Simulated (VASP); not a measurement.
A run of VASP 6.6.1:

Contents of INCAR:

```
SYSTEM = NbC
ALGO = Normal
EDIFF = 1E-6
ENCUT = 600
GGA = PS
GGA_COMPAT = .False.
ISIF = 2
ISMEAR = -1
IVDW = 13
LASPH = .True.
LCHARG = .True.
LELF = .True.
LREAL = .False.
LVHAR = .True.
LWAVE = .False.
NBANDS = 16
NELM = 120
PREC = Accurate
SIGMA = 0.05
```

The input KPOINTS:

```
k-points
0
Gamma
  10 10 10
  0 0 0
```

Contents of POSCAR:

```
NbC
1.0
    0.0000000000      2.2179173763      2.2179173763
    2.2179173763      0.0000000000      2.2179173763
    2.2179173763      2.2179173763      0.0000000000
Nb C
1 1
Direct
    0.0000000000      0.0000000000      0.0000000000
    0.5000000000      0.5000000000      0.5000000000
```

Potentials or basis: VASP PAW PBE potentials, release 64 (Nb_sv, C).

Command:

```sh
$ cat potpaw_PBE.64/Nb_sv/POTCAR potpaw_PBE.64/C/POTCAR > POTCAR
$ mpirun -np 1 vasp_std > vasp.out
```

Hardware: 1 thread of Intel(R) Xeon(R) Platinum 8375C CPU @ 2.90GHz (Ice Lake) (shared host).

Question: Estimate the wall time of this run.

Answer: Run time: 21 s on 1 thread of Intel(R) Xeon(R) Platinum 8375C CPU @ 2.90GHz (Ice Lake), with other jobs on the host, peak memory 0.17 GiB. Counts: scf iterations 12, k points 47.
